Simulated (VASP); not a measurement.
Set up this calculation in VASP 6.6.1, as the native input.

```yaml
Task: single point
Functional: LDA
Potentials_or_basis: VASP PAW LDA potentials, release 64 (Ru_pv, F, Br)
Cutoff: 520 eV
k_mesh: 12 × 12 × 1
Occupations: fermi-dirac, width 0.02 eV
Spin: no spin polarisation
Dipole_correction: yes
Further_INCAR_settings: ALGO = Normal; EDIFF = 1e-06; NBANDS = 21
```

The structure of RuBrF lies in POSCAR:

```
RuBrF
1.0
    3.4907924489      0.0000000000      0.0000000000
   -1.7453962245      3.0231149401      0.0000000000
    0.0000000000      0.0000000000     29.3088474904
Ru F Br
1 1 1
Direct
    0.0000000000      0.0000000000      0.3094996722
    0.3333333333      0.6666666667      0.3427942919
    0.6666666667      0.3333333333      0.2689295677
```

One way to write it, as run:

INCAR

```
PREC     = Accurate       # precision mode
ENCUT    = 520            # plane-wave cutoff, eV
EDIFF    = 1E-6           # SCF threshold, eV
ISMEAR   = -1             # smearing method
SIGMA    = 0.02           # smearing width, eV
LREAL    = False          # projectors in reciprocal space
LASPH    = True           # aspherical terms in the spheres
NELM     = 80             # most SCF steps
ALGO     = Normal         # electronic algorithm
ISIF     = 2              # what is computed and relaxed
LWAVE    = False          # write WAVECAR
LCHARG   = False          # write CHGCAR
LDIPOL   = True         
IDIPOL   = 3            
DIPOL    = 0.5 0.5 0.307
GGA      = CA             # functional
NBANDS   = 21             # bands
```

KPOINTS

```
Automatic mesh
0
Gamma
  12 12 1
```

Potentials or basis: VASP PAW LDA potentials, release 64 (Ru_pv, F, Br).

The run is started by

```bash
$ cat potpaw_LDA.64/Ru_pv/POTCAR potpaw_LDA.64/F/POTCAR potpaw_LDA.64/Br/POTCAR > POTCAR
$ mpirun -np 1 vasp_std > vasp.out
```

Results of the run:

```json
{"Largest force": "0.063 eV/Å", "Band gap on the k mesh": "1.12 eV (least direct gap 1.48 eV)"}
```

Wall time 3.5 min on 1 thread of Intel Xeon 8259CL, with other jobs on the host, peak memory 0.41 GiB.
